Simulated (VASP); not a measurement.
Input of a VASP 6.6.1 run:

File INCAR:

```
SYSTEM = H13ClO6
ALGO = Normal
EDIFF = 1E-6
ENCUT = 520
GGA = PE
GGA_COMPAT = .FALSE.
ISIF = 2
ISMEAR = -1
IVDW = 12
LASPH = .TRUE.
LCHARG = .TRUE.
LELF = .TRUE.
LREAL = .FALSE.
LVHAR = .TRUE.
LWAVE = .FALSE.
NBANDS = 44
NELM = 120
PREC = Accurate
SIGMA = 0.02
```

KPOINTS

```
k-points
0
G
  1 1 1
  0 0 0
```

File POSCAR:

```
H13ClO6
1.0
    6.1357920000      0.0000000000      0.0000000000
    0.0000000000      6.1357920000      0.0000000000
    0.0000000000      0.0000000000      6.1357920000
O H Cl
6 13 1
Direct
    0.7808445919      0.7558111487      0.6158618154
    0.5349920597      0.1477233909      0.8101154668
    0.7222050552     -0.1781677084      0.1466477351
    0.4925525507      0.4901241763      0.3750779036
    0.3298351704      0.9746256066      0.4408395852
    0.9755056886      0.1869522305      0.6014708452
    0.6643478136      0.6578123900      0.5614271149
    0.8019013682      0.8700425308      0.5054441220
    0.4566647631      0.2760360847      0.8536143337
    0.4493144487      0.0870140318      0.6896420218
    0.6108257907     -0.1062454529      0.0732586763
    0.8454980221     -0.2267188979      0.0465628561
    0.5731126479      0.5714339730      0.2690117266
    0.5059004608      0.3346919192      0.3514786681
    0.3236582987      0.8072307536      0.4389816343
    0.1785099625      1.0294025612      0.4422737929
    1.0469390097      0.2940125741      0.7032343991
    0.8292165054      0.2339714254      0.6724804231
   -0.0864599061      0.6844430189      0.7060702188
    0.1086086360      0.5966629899      0.8965101816
```

Potentials or basis: VASP PAW PBE potentials, release 64 (O, H, Cl).

Run with:

```bash
$ cat potpaw_PBE.64/O/POTCAR potpaw_PBE.64/H/POTCAR potpaw_PBE.64/Cl/POTCAR > POTCAR
$ mpirun -np 1 vasp_gam > vasp.out
```

Task: Predict the dispersion energy per atom.

Result: -0.037 eV.

Task: What does it give for the largest force?

Result: 3.449 eV/Å.

Task: Estimate the pressure.

Result: -1.0 GPa.

Forces on the atoms (eV/Å):
```
O   -0.864  0.198 -0.290
O    0.714 -0.162  0.158
O    2.530 -1.891  1.385
O   -0.536  0.092  1.503
O    0.034 -1.892 -0.096
O   -1.889  1.885  1.916
H   -0.002 -0.680 -0.131
H    0.458 -0.019  0.071
H   -0.453  0.582  0.268
H   -0.263 -0.333 -0.366
H   -1.498  1.395 -1.689
H   -1.050  0.469  0.659
H    0.771  0.462 -1.378
H    0.103 -0.069 -0.140
H   -0.215  2.110 -0.012
H    0.217 -0.170  0.198
H    0.871 -0.458 -0.687
H    0.718 -1.523 -1.281
H    0.563  0.048  0.222
Cl  -0.209 -0.043 -0.312
```

Caveat: the k points lie up to 1.02 Å⁻¹ apart, too coarse for converged energies, forces and pressures.

Cost: the PBE+D3(BJ) single point behind this (20 atoms in its input) needed 69 s (wall time) on one MPI rank of Intel Xeon (Emerald Rapids). The host was shared with other jobs.
